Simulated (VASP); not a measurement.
# WSe2 in VASP: single point with r2SCAN+rVV10

Aim: the single point of WSe2 with r2SCAN+rVV10.

Program: VASP 6.6.1. These are calculated values, not measurements. Logs are shortened: lines on timing, memory, paths and dates and some standing lists are left out, and cuts for length are marked.

### Step 1. The cell of the first run

The cell holds a slab with vacuum, 3 atoms: a = 3.266 Å, b = 3.266 Å, c = 24.760 Å, α = 90.00°, β = 90.00°, γ = 120.00°.

### Step 2. Single point, r2SCAN+rVV10

The input, POSCAR:

```
WSe2
1.0
    3.2659941667      0.0000000000      0.0000000000
   -1.6329970833      2.8284339170      0.0000000000
    0.0000000000      0.0000000000     24.7600000000
Se W
2 1
Direct
    0.6666666667      0.3333333333      0.3020632513
    0.6666666667      0.3333333333      0.4374911326
    0.3333333333      0.6666666667      0.3697870769
```

The input, INCAR.step1:

```
PREC     = Accurate       # precision mode
ENCUT    = 440            # plane-wave cutoff, eV
ISMEAR   = 0              # smearing method
SIGMA    = 0.04           # smearing width, eV
LREAL    = F              # projectors in reciprocal space
LASPH    = T              # aspherical terms in the spheres
NELM     = 120            # most SCF steps
LDIPOL   = T            
IDIPOL   = 3            
DIPOL    = 0.5 0.5 0.370
NBANDS   = 20             # bands
GGA      = PE             # functional
ALGO     = Normal         # electronic algorithm
EDIFF    = 1E-5           # SCF threshold, eV
LWAVE    = T              # write WAVECAR
LCHARG   = F              # write CHGCAR
GGA_COMPAT= F            
NELMDL   = -8
```

The input, INCAR.step2:

```
PREC     = Accurate       # precision mode
ENCUT    = 440            # plane-wave cutoff, eV
EDIFF    = 1E-6           # SCF threshold, eV
ISMEAR   = 0              # smearing method
SIGMA    = 0.04           # smearing width, eV
LREAL    = F              # projectors in reciprocal space
LASPH    = T              # aspherical terms in the spheres
NELM     = 120            # most SCF steps
ALGO     = Normal         # electronic algorithm
ISIF     = 2              # what is computed and relaxed
LWAVE    = F              # write WAVECAR
LCHARG   = F              # write CHGCAR
LDIPOL   = T            
IDIPOL   = 3            
DIPOL    = 0.5 0.5 0.370
METAGGA  = R2SCAN         # meta-GGA
LMIXTAU  = T            
LUSE_VDW = T            
IVDW_NL  = 2            
BPARAM   = 11.95        
CPARAM   = 0.0093       
NBANDS   = 20             # bands
ISTART   = 1            
GGA_COMPAT= F
```

The input, KPOINTS:

```
regular mesh
0
Gamma
  12 12 1
```

Potentials or basis: VASP PAW PBE potentials, release 64 (Se, W_sv).

Command:

```
$ cat potpaw_PBE.64/Se/POTCAR potpaw_PBE.64/W_sv/POTCAR > POTCAR
$ cp INCAR.step1 INCAR
$ mpirun -np 1 vasp_std > vasp.out
$ cp INCAR.step2 INCAR
$ mpirun -np 1 vasp_std > vasp.out
```

OUTCAR:

```text
PREC = Accurate
   ENCUT = 440
   EDIFF = 1E-6
   ISMEAR = 0
   LREAL = F
   LASPH = T
   NELM = 120
   ISIF = 2
   METAGGA = R2SCAN
   IVDW_NL = 2
   BPARAM = 11.95
   ISTART = 1

 ion  position               nearest neighbor table
   1  0.667  0.333  0.302-   3 2.52   3 2.52   3 2.52
   2  0.667  0.333  0.437-   3 2.52   3 2.52   3 2.52
   3  0.333  0.667  0.370-   2 2.52   2 2.52   2 2.52   1 2.52   1 2.52   1 2.52

  LATTYP: Found a hexagonal cell.
 ALAT       =     3.2659941667
 C/A-ratio  =     7.5811525484

  Lattice vectors:

 A1 = (   3.2659941667,   0.0000000000,   0.0000000000)
 A2 = (  -1.6329970833,   2.8284339170,   0.0000000000)
 A3 = (   0.0000000000,   0.0000000000,  24.7600000000)

Analysis of symmetry for initial positions (statically):
=====================================================================
 Subroutine PRICEL returns:
 Original cell was already a primitive cell.

 Routine SETGRP: Setting up the symmetry group for a
 hexagonal supercell.

 Subroutine GETGRP returns: Found  6 space group operations
 (whereof  6 operations were pure point group operations)
 out of a pool of 24 trial point group operations.

The static configuration has the point symmetry C_3v.

Analysis of symmetry for dynamics (positions and initial velocities):
=====================================================================
 Subroutine PRICEL returns:
 Original cell was already a primitive cell.

 Routine SETGRP: Setting up the symmetry group for a
 hexagonal supercell.

 Subroutine GETGRP returns: Found  6 space group operations
 (whereof  6 operations were pure point group operations)
 out of a pool of 24 trial point group operations.

The dynamic configuration has the point symmetry C_3v.

 Subroutine INISYM returns: Found  6 space group operations
 (whereof  6 operations are pure point group operations),
 and found     1 'primitive' translations

----------------------------------------------------------------------------------------

                                     Primitive cell

  volume of cell :     228.7242

  direct lattice vectors                    reciprocal lattice vectors
     3.265994167  0.000000000  0.000000000     0.306185483  0.176776271  0.000000000
    -1.632997083  2.828433917  0.000000000     0.000000000  0.353552542  0.000000000
     0.000000000  0.000000000 24.760000000     0.000000000  0.000000000  0.040387722

  length of vectors
     3.265994167  3.265994167 24.760000000     0.353552542  0.353552542  0.040387722

  position of ions in fractional coordinates (direct lattice)
     0.666666667  0.333333333  0.302063251
     0.666666667  0.333333333  0.437491133
     0.333333333  0.666666667  0.369787077

  ion indices of the primitive-cell ions
   primitive index   ion index
                 1           1
                 2           2
                 3           3

----------------------------------------------------------------------------------------

 KPOINTS: regular mesh

Automatic generation of k-mesh.
 Grid dimensions read from file:
 generate k-points for:   12   12    1

 Generating k-lattice:

  Cartesian coordinates                     Fractional coordinates (reciprocal lattice)
     0.025515457  0.014731356  0.000000000     0.083333333  0.000000000  0.000000000
     0.000000000  0.029462712  0.000000000     0.000000000  0.083333333  0.000000000
     0.000000000  0.000000000  0.040387722     0.000000000  0.000000000  1.000000000

  Length of vectors
     0.029462712  0.029462712  0.040387722

  Shift w.r.t. Gamma in fractional coordinates (k-lattice)
     0.000000000  0.000000000  0.000000000

 Subroutine IBZKPT returns following result:
 ===========================================

 Found     19 irreducible k-points:

 Following reciprocal coordinates:
            Coordinates               Weight
  0.000000  0.000000  0.000000      1.000000
  0.083333 -0.000000  0.000000      6.000000
  0.166667  0.000000  0.000000      6.000000
  0.250000 -0.000000  0.000000      6.000000
  0.333333  0.000000  0.000000      6.000000
  0.416667 -0.000000  0.000000      6.000000
[... 11 lines left out ...]
  0.333333  0.250000  0.000000     12.000000
  0.333333  0.333333  0.000000      2.000000
   k-points           NKPTS =     19   k-points in BZ     NKDIM =     19   number of bands    NBANDS=     20
   number of dos      NEDOS =    301   number of ions     NIONS =      3
   total plane-waves  NPLWV = 103680
   dimension x,y,z NGX =    24 NGY =   24 NGZ =  180
   dimension x,y,z NGXF=    48 NGYF=   48 NGZF=  360
   ions per type =               2   1
   NGX,Y,Z   is equivalent  to a cutoff of  12.22, 12.22, 12.09 a.u.
   NGXF,Y,Z  is equivalent  to a cutoff of  24.43, 24.43, 24.17 a.u.
 SYSTEM =  unknown system
   PREC   = accura    normal or accurate (medium, high low for compatibility)
   ISTART =      1    job   : 0-new  1-cont  2-samecut
   ICHARG =      0    charge: 1-file 2-atom 10-const
   ISPIN  =      1    spin polarized calculation?
   LNONCOLLINEAR =      F non collinear calculations
   LSORBIT =      F    spin-orbit coupling
   LASPH  =      T    aspherical Exc in radial PAW
   ENCUT  =  440.0 eV  32.34 Ry    5.69 a.u.   5.59  5.59 42.35*2*pi/ulx,y,z
   NELM   =    120;   NELMIN=  2; NELMDL=  0     # of ELM steps
   EDIFF  = 0.1E-05   stopping-criterion for ELM
   LREAL  =      F    real-space projection
   EDIFFG = 0.1E-04   stopping-criterion for IOM
   NSW    =      0    number of steps for IOM
   IBRION =     -1    ionic relax: 0-MD 1-quasi-New 2-CG
   NFREE  =      0    steps in history (QN), initial steepest desc. (CG)
   ISIF   =      2    stress and relaxation
   ISYM   =      2    0-nonsym 1-usesym 2-fastsym
   POTIM  = 0.5000    time-step for ionic-motion
   TEBEG  =    0.0;   TEEND  =   0.0 temperature during run
   PSTRESS=    0.0 pullay stress
   NELECT =      26.0000    total number of electrons
   NUPDOWN=      -1.0000    fix difference up-down
   EMIN   =  10.00;   EMAX   =-10.00  energy-range for DOS
   EFERMI =   0.00;   METHOD = LEGACY
   ISMEAR =     0;   SIGMA  =   0.04  broadening in eV -4-tet -1-fermi 0-gaus
   EFERMI_NEDOS =   21; number of points for ismear=-14 and -15
   IALGO  =     38    algorithm
   IMIX   =      4    mixing-type and parameters
     AMIX     =   0.40;   BMIX     =  1.00
     AMIX_MAG =   1.60;   BMIX_MAG =  1.00
  volume/ion in A,a.u.               =      76.24       514.50
  Fermi-wavevector in a.u.,A,eV,Ry     =   0.793040  1.498629  8.556880  0.628913
  Thomas-Fermi vector in A             =   1.898897
   LORBIT       =      0    0 simple, 1 ext, 2 COOP (PROOUT), +10 PAW based schemes
   METAGGA = R2SCAN    functional components
   LHFCALC =     F    Hartree Fock is set to
   AEXX    =    0.0000 exact exchange contribution
   IVDW_NL    =     2    kernel type
   BPARAM     =11.9500
   IVDW    =     0    specifies the selected vdW correction
   LEPSILON=     F    determine dielectric tensor
   LRPA    =     F    only Hartree local field effects (RPA)
 non-spin polarized calculation
 Gauss-broadening in eV      SIGMA  =   0.04
  energy-cutoff  :      440.00
  volume of cell :      228.72
 maximum number of plane-waves:      4861
 NGX is ok and might be reduce to    24
   NGX = 11   NGY = 11   NGZ = 85

 number of electron      26.0000001 magnetization

 dipolmoment           0.000000      0.000000      0.000018 electrons x Angstroem

 Free energy of the ion-electron system (eV)
  ---------------------------------------------------
  ext. energy  EPLUGINS =         0.00000000
  ---------------------------------------------------
  free energy    TOTEN  =       -81.05131640 eV

  energy without entropy =      -81.05131640  energy(sigma->0) =      -81.05131640

 E-fermi :  -2.1907     XC(G=0):  -3.3377

 val. band max:       -2.3573109679   @ k =   0.3333   0.3333   0.0000
 cond. band min:      -0.5311854873   @ k =   0.1667   0.1667   0.0000
 fundamental gap:      1.8261254806
 Fermi energy:        -2.1906661199

 k-point     1 :       0.0000    0.0000    0.0000
  band No.  band energies     occupation
      1     -78.2949      2.00000
      2     -41.9106      2.00000
      3     -41.7569      2.00000
      4     -41.7569      2.00000
      5     -17.9052      2.00000
      6     -16.5495      2.00000
[... 12 lines left out ...]
     19       2.8914      0.00000
     20       3.0983      0.00000

 k-point     2 :       0.0833   -0.0000    0.0000
  band No.  band energies     occupation
      1     -78.2940      2.00000
      2     -41.9070      2.00000
      3     -41.7754      2.00000
      4     -41.7612      2.00000
      5     -17.7919      2.00000
      6     -16.4926      2.00000
[... 12 lines left out ...]
     19       3.0299      0.00000
     20       3.2825      0.00000

 k-point     3 :       0.1667    0.0000    0.0000
  band No.  band energies     occupation
      1     -78.2915      2.00000
      2     -41.8971      2.00000
      3     -41.8255      2.00000
      4     -41.7729      2.00000
      5     -17.4666      2.00000
      6     -16.3299      2.00000
[... 12 lines left out ...]
     19       3.4288      0.00000
     20       3.7048      0.00000

 k-point     4 :       0.2500   -0.0000    0.0000
  band No.  band energies     occupation
      1     -78.2882      2.00000
      2     -41.8933      2.00000
      3     -41.8837      2.00000
      4     -41.7889      2.00000
      5     -16.9762      2.00000
      6     -16.0872      2.00000
[... 12 lines left out ...]
     19       4.0560      0.00000
     20       4.3148      0.00000

 k-point     5 :       0.3333    0.0000    0.0000
  band No.  band energies     occupation
      1     -78.2849      2.00000
      2     -41.9603      2.00000
      3     -41.8702      2.00000
      4     -41.8048      2.00000
      5     -16.4100      2.00000
      6     -15.8146      2.00000
[... 12 lines left out ...]
     19       4.7487      0.00000
     20       4.7998      0.00000
[... 238 lines left out ...]
      6     -15.4136      2.00000
[... 12 lines left out ...]
     19       6.1430      0.00000
     20       6.5005      0.00000

 k-point    17 :       0.2500    0.2500    0.0000
  band No.  band energies     occupation
      1     -78.2816      2.00000
      2     -41.9768      2.00000
      3     -41.8718      2.00000
      4     -41.8567      2.00000
      5     -15.7636      2.00000
      6     -15.4934      2.00000
[... 12 lines left out ...]
     19       5.5394      0.00000
     20       6.0070      0.00000

 k-point    18 :       0.3333    0.2500    0.0000
  band No.  band energies     occupation
      1     -78.2804      2.00000
      2     -41.9800      2.00000
      3     -41.8989      2.00000
      4     -41.8518      2.00000
      5     -15.4913      2.00000
      6     -15.3610      2.00000
[... 12 lines left out ...]
     19       5.2081      0.00000
     20       6.6356      0.00000

 k-point    19 :       0.3333    0.3333    0.0000
  band No.  band energies     occupation
      1     -78.2799      2.00000
      2     -41.9585      2.00000
      3     -41.9317      2.00000
      4     -41.8500      2.00000
      5     -15.3929      2.00000
      6     -15.3088      2.00000
[... 12 lines left out ...]
     19       4.5324      0.00000
     20       6.9043      0.00000

------------------------ aborting loop because EDIFF is reached ----------------------------------------

 vacuum level on the upper side and lower side of the slab       (xc-potential included)        -0.035        -0.051

  FORCE on cell =-STRESS in cart. coord.  units (eV):
  Direction    XX          YY          ZZ          XY          YZ          ZX
  --------------------------------------------------------------------------------------
  -------------------------------------------------------------------------------------
  Total        1.2021322      1.2021322      0.2479898      0.0000000      0.0000000     -0.0000000
  in kB        8.4207494      8.4207494      1.7371299      0.0000000      0.0000000     -0.0000000
  external PRESSURE =       6.1928762 kB  Pullay stress =       0.0000000 kB

 VOLUME and BASIS-vectors are now :
 -----------------------------------------------------------------------------
  energy-cutoff  :      440.00
  volume of cell :      228.72
      direct lattice vectors                 reciprocal lattice vectors
     3.265994167  0.000000000  0.000000000     0.306185483  0.176776271  0.000000000
    -1.632997083  2.828433917  0.000000000     0.000000000  0.353552542  0.000000000
     0.000000000  0.000000000 24.760000000     0.000000000  0.000000000  0.040387722

 POSITION                                       TOTAL-FORCE (eV/Angst)
 -----------------------------------------------------------------------------------
      1.63300      0.94281      7.47909         0.000000     -0.000000     -0.078779
      1.63300      0.94281     10.83228        -0.000000      0.000000      0.086523
     -0.00000      1.88562      9.15593         0.000000      0.000000     -0.007744
 -----------------------------------------------------------------------------------
    total drift:                                0.000000     -0.000000     -0.000214

  FREE ENERGIE OF THE ION-ELECTRON SYSTEM (eV)
  ---------------------------------------------------
  free  energy   TOTEN  =       -81.0513163983 eV

  energy  without entropy=      -81.0513163983  energy(sigma->0) =      -81.05131640

 vacuum level on the upper side and lower side of the slab         2.898         2.896
```

Run time: 7.9 min. Hardware: 1 thread of Intel Xeon 8481C, shared host; peak memory 0.74 GiB.

Results:

| Item | Value |
| --- | --- |
| Free energy | -81.0513 eV |
| Largest force | 0.087 eV/Å |
| Band gap on the k mesh | 1.83 eV (least direct gap 1.84 eV) |

Forces in eV/Å, atoms in the order of the input:
```
Se   0.000  0.000 -0.079
Se   0.000  0.000  0.087
W    0.000  0.000 -0.008
```

Caveat: the PAW data sets were made with another functional, which shifts forces and pressure a little; spin-orbit coupling is left out, which moves the levels of the heavy elements.
